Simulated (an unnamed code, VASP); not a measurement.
## Ru3Rh in VASP and in the unnamed code

```xyz
4
Lattice="2.7212 0.0000 0.0000 0.0000 4.2960 0.0000 0.0000 0.0000 19.1421" Properties=species:S:1:pos:R:3 pbc="T T T"
Rh    0.0000    3.2220    8.1473
Ru    1.3606    1.0740    8.7856
Ru    1.3606    3.2220   10.3565
Ru    0.0000    1.0740   10.9948
```

Alike in both runs: task single point; functional PBE; k mesh 12 × 8 × 1; occupations fermi-dirac, width 0.1 eV; no spin polarisation.

```csv
,VASP,unnamed code
version,VASP 6.6.1,unnamed code
potentials or method,"VASP PAW PBE potentials, release 64 (Rh_pv, Ru_pv), cutoff 520 eV","all-electron LAPW, scalar-relativistic"
```

The unnamed code gave:

```
rms of the force components (eV/Å) : 0.166
```

Q: What did VASP give for the same quantities?

A: rms of the force components (eV/Å): 0.167.

Atom by atom the forces differ by 0.006 eV/Å (rms over components). The unnamed code ran all-electron here, and VASP with PAW potentials.

Time and hardware:

|  | VASP | unnamed code |
| --- | --- | --- |
| wall time | not given | 167 s |
| run on | 1 core | 1 thread |
| processor | AMD EPYC 9R14 (Zen 4) | Intel Xeon 6975P-C (Granite Rapids) |
| launch command | `mpirun -np 1 vasp_std > vasp.out` | `dft run input.yaml --threads 1 --pin off --max-ram 3584MiB --backend cpu --events-out ev --progress --plain --runs-dir out` |

Each run was timed once on a host shared with other jobs, which can slow it. A run may also have computed things that aren't shown. The unnamed code was a development build.
